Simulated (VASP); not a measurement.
# SrLi16Nb15O47 (a cell with a defect) (Sr_Nb-V_O) in VASP: a series of runs, part 2 of 2

VASP 6.6.1.

### 3 Single point, PBE

Input file INCAR:

```
ALGO = Normal
EDIFF = 1E-7
ENCUT = 520
GGA = PE
ISIF = 2
ISMEAR = -1
LASPH = T
LCHARG = T
LELF = T
LREAL = Auto
LVHAR = T
LWAVE = F
NBANDS = 312
NELECT = 534.0
NELM = 80
PREC = Accurate
SIGMA = 0.01
```

Input file KPOINTS:

```
k-points
0
Gamma
  1 1 1
```

Input file POSCAR:

```
SrLi16Nb15O47
1.0
    5.1899002704      2.9963903182      9.3444464955
   -5.1899002704      2.9963903182      9.3444464955
    0.0000000000     -5.9927806363      9.3444464955
Li Sr Nb O
16 1 15 47
Direct
    0.3531630638      0.3578101004      0.3657879125
    0.1096825588      0.1010880591      0.0972227824
    0.3728224855      0.3554710367      0.8846930627
    0.1061020423      0.1167073772      0.6223718504
    0.3634978294      0.8508205837      0.3555555886
    0.1072180371      0.6054882924      0.1097717157
    0.3609147602      0.8546648460      0.8528399606
    0.0731671326      0.6389704056      0.5939912673
    0.8765979370      0.3606578020      0.3710510885
    0.6040110748      0.1063538789      0.1148831083
    0.8663659439      0.3567320873      0.8538663255
    0.6099254207      0.0942552879      0.6170587359
    0.8691424065      0.8579113461      0.3542175811
    0.6040125977      0.6203904089      0.1027312212
    0.8485002129      0.8570966520      0.8723785786
    0.6171018154      0.5926072393      0.6058630292
    0.5018053108      0.4704699042      0.5057265146
    0.2461901248      0.2462030332      0.2558590278
    0.4947182841      0.5006935802      1.0013891340
    0.2469250605      0.2368491155      0.7616568174
    0.5035017455      0.9917664086      0.4980900738
    0.2610080033      0.7479563627      0.2427860541
    0.4946323157      1.0072488435      0.9976201974
    0.2604679324      0.7392863865      0.7498545812
    1.0002402581      0.5030364054      0.4968774500
    0.7456420269      0.2479877961      0.2355229612
    0.9950730173      0.5020262645      0.9964895591
    0.7532096662      0.2434620868      0.7621540819
    0.9998447988      0.9861551948      0.5334320793
    0.7480750102      0.7455900879      0.2474530398
    0.9994467606      0.9846552278      1.0104224200
    0.7433783381      0.7515945413      0.7517132643
    0.1414356121      0.3220303448      0.4435381585
    0.3183292105      0.4465299371      0.1366372262
    0.4393941545      0.1434416441      0.3262954822
    0.1894829518      0.0706933597      0.3886656631
    0.3959204874      0.1905980684      0.0774839452
    0.0741746521      0.3872951941      0.1898847518
    0.1461040733      0.3262300102      0.9293837181
    0.4437955523      0.1643282884      0.8120356230
    0.2059153108      0.0580120606      0.8800805927
    0.4031958020      0.2274259167      0.5644275326
    0.0807867076      0.3947518269      0.6898084573
    0.1254328962      0.8373443746      0.4403481620
    0.3106744570      0.9661483578      0.1229854173
    0.4329610326      0.6735697843      0.2896452626
    0.1918268791      0.5768670630      0.3933454458
    0.3832430461      0.6990411326      0.0602970929
    0.0668449514      0.9049535484      0.1861609902
    0.1375743452      0.8127967280      0.9491073852
    0.3183933211      0.9492117767      0.6408505566
    0.4466238840      0.6387466361      0.8154601073
    0.2018439623      0.5639202049      0.8824930104
    0.3769299930      0.7064208735      0.5668241660
    0.0631521223      0.8860111950      0.7076155437
    0.7319020444      0.2518170847      0.4289939237
    0.8212113019      0.4447415099      0.1282074929
    0.8986436981      0.1667537313      0.3538046888
    0.6976887600      0.0667680817      0.3731626199
    0.9014005047      0.1980867923      0.0607259909
    0.5595475526      0.3977235458      0.2013497639
    0.6422326448      0.3180603959      0.9560342629
    0.8264678334      0.4450184820      0.6429565131
    0.9470401025      0.1411162400      0.8281910329
    0.6966706223      0.0663570147      0.8950345029
    0.8981321254      0.1927560388      0.5788980213
    0.5738986246      0.3851142605      0.7171950830
    0.6311394585      0.8162176312      0.4463910262
    0.8156903838      0.9419537700      0.1422437979
    0.9458921358      0.6415618303      0.3192217424
    0.7115061663      0.5637095233      0.3852102692
    0.8927469335      0.6900786818      0.0664803059
    0.5688696158      0.8856501733      0.1920529305
    0.6326766831      0.8286305078      0.9403326856
    0.8155259348      0.9448017904      0.6478766408
    0.9431824482      0.6424742542      0.8157131645
    0.6902668792      0.5748677018      0.8905909841
    0.8838059692      0.7006066950      0.5700062347
    0.5677072665      0.9004180462      0.6883017292
```

Potentials or basis: VASP PAW PBE potentials, release 64 (Li_sv, Sr_sv, Nb_sv, O).

Launch:

```sh
$ cat potpaw_PBE.64/Li_sv/POTCAR potpaw_PBE.64/Sr_sv/POTCAR potpaw_PBE.64/Nb_sv/POTCAR potpaw_PBE.64/O/POTCAR > POTCAR
$ mpirun -np 1 vasp_gam > vasp.out
```

Wall time 11 min (1 thread of AMD EPYC 9R45 (Zen 5), shared host); peak memory 1.1 GiB.

The run converged. Its results:

| Quantity | Value |
| --- | --- |
| Free energy | -624.3504 eV |
| Largest force | 0.218 eV/Å |

Forces on the atoms (eV/Å):
```
Li   0.001 -0.002 -0.002
Li  -0.010 -0.010  0.004
Li  -0.006  0.010 -0.006
Li   0.005  0.000 -0.004
Li  -0.003 -0.001  0.002
Li   0.001 -0.008  0.001
Li  -0.004  0.003 -0.008
Li   0.014 -0.001  0.007
Li   0.000  0.000 -0.008
Li  -0.001  0.001 -0.006
Li  -0.002  0.000 -0.008
Li  -0.009  0.007  0.002
Li   0.006  0.000 -0.006
Li   0.012 -0.002 -0.007
Li   0.000  0.007 -0.003
Li  -0.004  0.001 -0.001
Sr   0.004 -0.058 -0.052
Nb   0.008 -0.006  0.034
Nb  -0.003  0.000  0.043
Nb  -0.009  0.014  0.043
Nb  -0.001 -0.007  0.042
Nb  -0.032  0.007  0.010
Nb   0.024 -0.002  0.032
Nb  -0.009 -0.045  0.053
Nb   0.019  0.004  0.034
Nb  -0.003 -0.015  0.025
Nb   0.031  0.003  0.038
Nb   0.027  0.009  0.034
Nb  -0.006  0.005  0.039
Nb  -0.006  0.020  0.038
Nb   0.002  0.013  0.049
Nb  -0.007  0.001  0.048
O   -0.009  0.011 -0.006
O    0.008 -0.002 -0.010
O   -0.021  0.002 -0.015
O   -0.009 -0.007 -0.012
O    0.006 -0.017 -0.008
O   -0.008  0.018 -0.015
O   -0.008  0.008 -0.014
O   -0.008 -0.015  0.001
O    0.000 -0.028 -0.026
O    0.001  0.006 -0.014
O   -0.011  0.017 -0.011
O    0.007  0.011 -0.014
O    0.009 -0.011 -0.009
O   -0.037  0.045 -0.014
O   -0.008 -0.004 -0.012
O    0.008 -0.017 -0.007
O    0.010  0.002 -0.011
O    0.009  0.011 -0.020
O    0.005 -0.005 -0.007
O   -0.014 -0.004 -0.016
O   -0.018  0.010 -0.008
O   -0.012  0.023 -0.001
O    0.005  0.025 -0.012
O   -0.157 -0.084 -0.018
O    0.006 -0.012 -0.010
O    0.199  0.087  0.013
O   -0.011 -0.009 -0.011
O    0.015  0.008 -0.020
O   -0.011  0.012 -0.016
O   -0.001  0.002 -0.008
O    0.004 -0.011 -0.017
O   -0.007 -0.007 -0.008
O   -0.013  0.002 -0.009
O    0.003 -0.008 -0.010
O    0.005 -0.019  0.029
O    0.012  0.014 -0.015
O    0.010 -0.009 -0.008
O   -0.014  0.002 -0.014
O    0.018  0.010  0.012
O    0.006 -0.014 -0.003
O   -0.001  0.007 -0.013
O   -0.013  0.007 -0.010
O    0.003 -0.002 -0.016
O   -0.006 -0.003 -0.018
O   -0.007 -0.008 -0.012
O    0.009 -0.004 -0.015
O    0.008  0.011 -0.010
```

Levels at points of the mesh, in eV from the Fermi level:
```
           k point  band 263  band 264  band 265  band 266  band 267  band 268  band 269  band 270  band 271  band 272
(0.00, 0.00, 0.00)     -0.63     -0.59     -0.52     -0.49     -0.40      2.75      2.93      3.11      3.20      3.20
```

Caveat: the k points lie up to 0.73 Å⁻¹ apart; the cell carries a net charge on a neutralising background, which shifts energy and pressure; the cell is charged against a uniform background, so pressure and absolute levels hang on convention.
